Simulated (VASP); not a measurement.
# HW6C6 in VASP: a series of runs

Runs on HW6C6. Level: LDA. Tasks: single point.

Everything below comes from runs of VASP 6.6.1. Logs are shortened: lines on timing, memory, paths and dates and some standing lists are left out, and cuts for length are marked.

## Step 1: The cell of the first run

The cell holds a slab with vacuum, 26 atoms: a = 5.681 Å, b = 5.681 Å, c = 20.973 Å, α = 90.00°, β = 90.00°, γ = 120.00°.

## Step 2: Single point, LDA

File INCAR:

```
SYSTEM = HW6C6
PREC = Accurate
ENCUT = 520
EDIFF = 1E-7
ISMEAR = -1
SIGMA = 0.1
LREAL = Auto
LASPH = .True.
NELM = 100
ALGO = Normal
ISIF = 2
LWAVE = .False.
LCHARG = .True.
GGA = CA
LELF = .True.
LVHAR = .True.
NBANDS = 128
```

File KPOINTS:

```
regular mesh
0
Gamma
  2 2 1
  0 0 0
```

File POSCAR:

```
HW6C6
1.0
    5.6815000000      0.0000000000      0.0000000000
   -2.8407500000      4.9203230000      0.0000000000
    0.0000000000      0.0000000000     20.9732750000
W C H
12 12 2
Direct
    0.0000000000      0.0000000000      0.0476797257
    0.0030908161     -0.0023372449      0.1808444318
    0.0069266864      0.0092067126      0.3186293032
   -0.0000004879      0.5000078247      0.0476797257
    0.0018463519      0.5002517111      0.1806966246
    0.0080584460      0.5083812587      0.3207701229
    0.5000088005      0.0000000000      0.0476797257
    0.5012085335     -0.0014023470      0.1800195725
    0.5061221411      0.0065239619      0.3171703036
    0.5000083126      0.5000078247      0.0476797257
    0.5009563815      0.4990526028      0.1802150594
    0.4990567387      0.4988087164      0.3196210415
    0.3333424250      0.1666760495      0.1141786392
    0.3359166753      0.1587294167      0.2429043628
    0.3319413513      0.1435271627      0.3663567087
    0.3333317752      0.6666635503      0.1141786392
    0.3607810107      0.6478842954      0.2448163198
    0.3444205631      0.6524774898      0.3697896490
    0.8333336245      0.1666760495      0.1141786392
    0.8337862860      0.1642371852      0.2425372289
    0.8294680122      0.1625706280      0.3761501244
    0.8333405757      0.6666635503      0.1141786392
    0.8411422423      0.6694885681      0.2434336078
    0.8119112781      0.5913839396      0.3699517600
   -5.1064009369     -2.1853443361      0.3755112161
   -1.1568427405      1.4938653418     -0.5596121731
```

Potentials or basis: VASP PAW LDA potentials, release 64 (W_sv, C, H).

Run with:

```sh
$ cat potpaw_LDA.64/W_sv/POTCAR potpaw_LDA.64/C/POTCAR potpaw_LDA.64/H/POTCAR > POTCAR
$ mpirun -np 1 vasp_std > vasp.out
```

OUTCAR:

```text
SYSTEM = HW6C6
   PREC = Accurate
   ENCUT = 520
   EDIFF = 1E-7
   ISMEAR = -1
   LREAL = Auto
   LASPH = .True.
   NELM = 100
   ISIF = 2
   GGA = CA

 ion  position               nearest neighbor table
   1  0.000  0.000  0.048-  22 2.15  19 2.15  13 2.15   2 2.79   7 2.84  10 2.84   4 2.84   4 2.84
                            10 2.84   7 2.84
   2  0.003  0.998  0.181-  23 2.08  14 2.09  20 2.10  13 2.14  22 2.15  19 2.18   1 2.79   5 2.82
                             8 2.83  11 2.84  11 2.84   8 2.85   5 2.86   3 2.89
   3  0.007  0.009  0.319-  25 1.53  15 1.89  21 2.03  14 2.27  20 2.27  23 2.30  24 2.32  12 2.79
                             6 2.83   9 2.84   9 2.84   6 2.85   2 2.89  12 2.89
   4  1.000  0.500  0.048-  22 2.15  19 2.15  16 2.15   5 2.79  10 2.84   1 2.84   7 2.84   7 2.84
                             1 2.84  10 2.84
   5  0.002  0.500  0.181-  23 2.09  20 2.10  16 2.15  19 2.15  22 2.16  17 2.23   4 2.79   2 2.82
                             8 2.83  11 2.84  11 2.84   8 2.85   2 2.86   6 2.94
   6  0.008  0.508  0.321-  24 1.75  18 1.95  21 2.06  23 2.29  20 2.36  17 2.37  12 2.82   9 2.83
                             3 2.83   3 2.85   9 2.85  12 2.87   5 2.94
   7  0.500  0.000  0.048-  19 2.15  16 2.15  13 2.15   8 2.78   1 2.84  10 2.84   4 2.84   4 2.84
                            10 2.84   1 2.84
   8  0.501  0.999  0.180-  14 2.07  20 2.10  16 2.14  19 2.14  13 2.15  17 2.21   7 2.78   2 2.83
                             5 2.83  11 2.84  11 2.84   5 2.85   2 2.85   9 2.88
   9  0.506  0.007  0.317-  15 1.85  21 2.02  18 2.06  14 2.22  20 2.25  17 2.34  12 2.82   6 2.83
                             3 2.84   3 2.84   6 2.85  12 2.87   8 2.88
  10  0.500  0.500  0.048-  13 2.15  16 2.15  22 2.15  11 2.78   4 2.84   1 2.84   7 2.84   7 2.84
                             1 2.84   4 2.84
  11  0.501  0.499  0.180-  17 1.96  14 2.13  23 2.14  13 2.14  22 2.14  16 2.15  10 2.78   8 2.84
                             2 2.84   5 2.84   5 2.84   2 2.84   8 2.84  12 2.92
  12  0.499  0.499  0.320-  18 1.85  24 1.90  15 2.01  17 2.11  23 2.32  14 2.32   3 2.79   6 2.82
                             9 2.82   9 2.87   6 2.87   3 2.89  11 2.92
  13  0.333  0.167  0.114-  11 2.14   2 2.14  10 2.15   1 2.15   7 2.15   8 2.15
  14  0.336  0.159  0.243-   8 2.07   2 2.09  11 2.13   9 2.22   3 2.27  12 2.32
  15  0.332  0.144  0.366-   9 1.85   3 1.89  12 2.01
  16  0.333  0.667  0.114-   8 2.14   5 2.15  10 2.15   4 2.15   7 2.15  11 2.15
  17  0.361  0.648  0.245-  11 1.96  12 2.11   8 2.21   5 2.23   9 2.34   6 2.37
  18  0.344  0.652  0.370-  12 1.85   6 1.95   9 2.06
  19  0.833  0.167  0.114-   8 2.14   7 2.15   4 2.15   1 2.15   5 2.15   2 2.18
  20  0.834  0.164  0.243-   8 2.10   2 2.10   5 2.10   9 2.25   3 2.27   6 2.36
  21  0.829  0.163  0.376-   9 2.02   3 2.03   6 2.06
  22  0.833  0.667  0.114-  11 2.14   2 2.15   4 2.15  10 2.15   1 2.15   5 2.16
  23  0.841  0.669  0.243-   2 2.08   5 2.09  11 2.14   6 2.29   3 2.30  12 2.32
  24  0.812  0.591  0.370-  25 1.12   6 1.75  12 1.90   3 2.32
  25  0.894  0.815  0.376-  24 1.12   3 1.53
  26  0.843  0.494  0.440-

[... 176 lines left out ...]
   EMIN   =  10.00;   EMAX   =-10.00  energy-range for DOS
   EFERMI =   0.00;   METHOD = LEGACY
   ISMEAR =    -1;   SIGMA  =   0.10  broadening in eV -4-tet -1-fermi 0-gaus
   EFERMI_NEDOS =   21; number of points for ismear=-14 and -15
   IALGO  =     38    algorithm
   IMIX   =      4    mixing-type and parameters
     AMIX     =   0.40;   BMIX     =  1.00
     AMIX_MAG =   1.60;   BMIX_MAG =  1.00
  volume/ion in A,a.u.               =      22.55       152.18
  Fermi-wavevector in a.u.,A,eV,Ry     =   1.177207  2.224598 18.855164  1.385815
  Thomas-Fermi vector in A             =   2.313557
   LORBIT       =      0    0 simple, 1 ext, 2 COOP (PROOUT), +10 PAW based schemes
   GGA     = CA    functional components
   LHFCALC =     F    Hartree Fock is set to
   AEXX    =    0.0000 exact exchange contribution
   IVDW    =     0    specifies the selected vdW correction
   LEPSILON=     F    determine dielectric tensor
   LRPA    =     F    only Hartree local field effects (RPA)
 non-spin polarized calculation
  energy-cutoff  :      520.00
  volume of cell :      586.30
 maximum number of plane-waves:     15809
   NGX = 21   NGY = 21   NGZ = 77

 number of electron     218.0000017 magnetization

 Free energy of the ion-electron system (eV)
  ---------------------------------------------------
  ext. energy  EPLUGINS =         0.00000000
  ---------------------------------------------------
  free energy    TOTEN  =      -279.66696264 eV

  energy without entropy =     -279.50745365  energy(sigma->0) =     -279.58720814

 E-fermi :   1.9198     XC(G=0):  -6.8822

 val. band max:        1.8057939063   @ k =   0.5000   0.5000   0.0000
 cond. band min:       1.9286365160   @ k =   0.0000   0.0000   0.0000
 fundamental gap:      0.1228426097
 Fermi energy:         1.9197887672

 k-point     1 :       0.0000    0.0000    0.0000
  band No.  band energies     occupation
      1     -71.7667      2.00000
      2     -71.6940      2.00000
      3     -71.6876      2.00000
      4     -71.6833      2.00000
      5     -71.6095      2.00000
      6     -71.5400      2.00000
[... 485 lines left out ...]
    120       3.4026      0.00000
    121       3.9728      0.00000
 [bands above 121 left out]

------------------------ aborting loop because EDIFF is reached ----------------------------------------

  FORCE on cell =-STRESS in cart. coord.  units (eV):
  Direction    XX          YY          ZZ          XY          YZ          ZX
  --------------------------------------------------------------------------------------
  -------------------------------------------------------------------------------------
  Total       43.9464100     28.8533154     18.1122216     -2.8700751      8.1472105    -12.6397646
  in kB      120.0911793     78.8466833     49.4947835     -7.8429774     22.2636641    -34.5403466
  external PRESSURE =      82.8108821 kB  Pullay stress =       0.0000000 kB

 VOLUME and BASIS-vectors are now :
 -----------------------------------------------------------------------------
  energy-cutoff  :      520.00
  volume of cell :      586.30
      direct lattice vectors                 reciprocal lattice vectors
     5.681500000  0.000000000  0.000000000     0.176009857  0.101619345  0.000000000
    -2.840750000  4.920323000  0.000000000     0.000000000  0.203238690  0.000000000
     0.000000000  0.000000000 20.973275000     0.000000000  0.000000000  0.047679726

 POSITION                                       TOTAL-FORCE (eV/Angst)
 -----------------------------------------------------------------------------------
      0.00000      0.00000      1.00000         0.062851     -0.087475      0.513780
     -2.81655      4.90882      3.79290        -0.579435      0.244721     -0.297232
      0.01320      0.04530      6.68270        -1.010695      0.882245     -5.941299
      4.26110      2.46020      1.00000         0.002602     -0.028441      0.506300
     -1.41060      2.46140      3.78980         0.857980     -0.369811      0.827198
     -1.39840      2.50140      6.72760         7.496518     -4.864889     -7.140189
[... 18 lines left out ...]
      2.76275      4.00837      7.87570        -0.708508     -0.865244      5.694914
      3.38745      2.42998      9.23638        -1.175520      1.035824     -3.352860
 -----------------------------------------------------------------------------------
    total drift:                                0.020896     -0.007258      0.048259

  FREE ENERGIE OF THE ION-ELECTRON SYSTEM (eV)
  ---------------------------------------------------
  free  energy   TOTEN  =      -279.6669626372 eV

  energy  without entropy=     -279.5074536508  energy(sigma->0) =     -279.58720814
```

It took 11 min on 1 thread of AMD EPYC 9R45 (Zen 5), shared host; peak memory 0.52 GiB.

What came out:

```yaml
Free_energy: -279.6670 eV
Largest_force: 11.583 eV/Å
Band_gap_on_the_k_mesh: zero (bands 109 and 110 overlap by 0.94 eV)
```

Forces in eV/Å, atoms in the order of the input:
```
W    0.063 -0.087  0.514
W   -0.579  0.245 -0.297
W   -1.011  0.882 -5.941
W    0.003 -0.028  0.506
W    0.858 -0.370  0.827
W    7.497 -4.865 -7.140
W    0.014 -0.016  0.342
W    0.779 -0.707  0.375
W    2.875 -2.542 -0.947
W    0.077 -0.039  0.430
W    1.529 -0.835 -0.261
W   -0.055 -2.914 -4.208
C    0.008 -0.048 -1.511
C   -0.315  0.564  1.087
C   -1.126  2.132  3.464
C   -0.037  0.079 -1.334
C   -3.862  2.508  0.084
C   -1.638  1.948  1.891
C   -0.011  0.127 -1.228
C    0.220  0.614  1.580
C    0.243  0.059 -1.028
C    0.066  0.129 -1.365
C    0.018 -0.135  1.310
C   -3.730  3.131 10.510
H   -0.709 -0.865  5.695
H   -1.176  1.036 -3.353
```

Levels at points of the mesh, in eV from the Fermi level:
```
           k point  band 107  band 108  band 109  band 110  band 111  band 112  band 113  band 114
(0.00, 0.00, 0.00)      0.01      0.37      0.37      0.38      0.52      1.04      1.10      1.64
(0.50, 0.00, 0.00)     -0.96     -0.87     -0.52     -0.14      0.25      0.96      0.98      1.10
(0.00, 0.50, 0.00)     -0.94     -0.84     -0.70     -0.57      0.67      0.95      0.98      1.07
(0.50, 0.50, 0.00)     -0.92     -0.85     -0.21     -0.11      0.47      0.70      0.98      1.01
```

Caveat: the k points lie up to 0.64 Å⁻¹ apart, too coarse for converged energies and pressures of a metal; there is no dipole correction, which matters where the two faces differ; spin-orbit coupling is left out, which moves the levels of the heavy elements.

## Step 3: Single point, LDA

File INCAR:

```
PREC = Accurate
ENCUT = 520
EDIFF = 1E-6
ISMEAR = -1
SIGMA = 0.1
LREAL = Auto
LASPH = True
NELM = 100
ALGO = Normal
ISIF = 2
LWAVE = False
LCHARG = False
GGA = CA
NBANDS = 128
```

File KPOINTS:

```
regular mesh
0
Gamma
  2 2 1
```

File POSCAR:

```
HW6C6
1.0
    5.6815000000      0.0000000000      0.0000000000
   -2.8407500000      4.9203230000      0.0000000000
    0.0000000000      0.0000000000     20.9732750000
W C H
12 12 2
Direct
    0.0000000000      0.0000000000      0.0476797257
   -0.0014489603      0.0047761092      0.1843059799
   -0.0072979761     -0.0173769080      0.3208034987
   -0.0000004879      0.5000078247      0.0476797257
   -0.0050598151      0.4916140668      0.1842106204
   -0.0145270234      0.4827122122      0.3165218594
    0.5000088005      0.0000000000      0.0476797257
    0.5099197195      0.0042273647      0.1856600841
    0.4903331272     -0.0216042727      0.3220336357
    0.5000083126      0.5000078247      0.0476797257
    0.5016792856      0.4988087164      0.1848113850
    0.5021990035      0.5001297679      0.3207319791
    0.3333424250      0.1666760495      0.1141786392
    0.3355883317      0.1824676957      0.2571415289
    0.2489247504      0.0954205649      0.4006908792
    0.3333317752      0.6666635503      0.1141786392
    0.3213841345      0.6795895310      0.2544380885
    0.2764981211      0.6298773475      0.4397834864
    0.8333336245      0.1666760495      0.1141786392
    0.8288749577      0.1533232676      0.2537610364
    1.2013351879      0.8477288991      0.4114045136
    0.8333405757      0.6666635503      0.1141786392
    0.8179668514      0.6704844377      0.2477295511
    0.8695956257      0.6842233731      0.3938679105
   -3.7890083479      1.2181110874      0.5545247464
   -2.9742237818      2.6610041658     -0.4145799833
```

Potentials or basis: VASP PAW LDA potentials, release 64 (W_sv, C, H).

Run with:

```sh
$ cat potpaw_LDA.64/W_sv/POTCAR potpaw_LDA.64/C/POTCAR potpaw_LDA.64/H/POTCAR > POTCAR
$ mpirun -np 1 vasp_std > vasp.out
```

Wall time 9 min (1 thread of AMD EPYC 9R45 (Zen 5), shared host); peak memory 0.52 GiB.

Results (log left out):

| Quantity | Value |
| --- | --- |
| Free energy | -273.8946 eV |
| Largest force | 6.291 eV/Å |
| Band gap on the k mesh | zero (bands 109 and 110 overlap by 0.33 eV) |

Forces on the atoms (eV/Å):
```
W    0.041  0.028  1.304
W    1.113 -0.604 -0.551
W   -0.886  1.686 -0.506
W   -0.028  0.149  1.189
W    0.011  1.582 -0.551
W    0.537  0.928  2.342
W   -0.119 -0.013  1.324
W   -2.223 -1.055 -0.773
W   -0.748  1.184  0.414
W    0.013  0.029  1.344
W   -1.320 -0.064 -0.950
W   -0.037 -0.560  3.308
C    0.294 -0.070 -0.110
C    0.687 -1.634 -1.365
C    0.372  4.117 -2.620
C    0.137  0.004  0.027
C    0.997 -1.274 -1.060
C   -2.491  2.566 -3.412
C    0.076 -0.208 -0.406
C   -0.621  0.514 -0.355
C    1.843 -5.454  2.537
C    0.087 -0.129 -0.221
C    1.830 -0.604  1.866
C    0.399 -1.188 -2.422
H    0.047 -0.545 -0.010
H   -0.010  0.615 -0.342
```

Levels at points of the mesh, in eV from the Fermi level:
| k point | band 106 | band 107 | band 108 | band 109 | band 110 | band 111 | band 112 | band 113 | band 114 | band 115 |
| --- | --- | --- | --- | --- | --- | --- | --- | --- | --- | --- |
| (0.00, 0.00, 0.00) | -0.08 | 0.09 | 0.16 | 0.17 | 0.20 | 0.41 | 0.49 | 0.82 | 0.87 | 1.16 |
| (0.50, 0.00, 0.00) | -1.03 | -0.78 | -0.53 | -0.34 | -0.09 | 0.39 | 0.54 | 0.58 | 0.66 | 0.73 |
| (0.00, 0.50, 0.00) | -1.16 | -0.63 | -0.58 | -0.11 | -0.02 | 0.07 | 0.29 | 0.45 | 0.54 | 0.73 |
| (0.50, 0.50, 0.00) | -1.07 | -0.84 | -0.32 | -0.25 | -0.16 | 0.02 | 0.21 | 0.44 | 0.65 | 0.72 |

Caveat: the k points lie up to 0.64 Å⁻¹ apart; there is no dipole correction, which matters where the two faces differ; spin-orbit coupling is left out, which moves the levels of the heavy elements.

The gap in the log of VASP goes by the Fermi energy; the results here count the filled bands.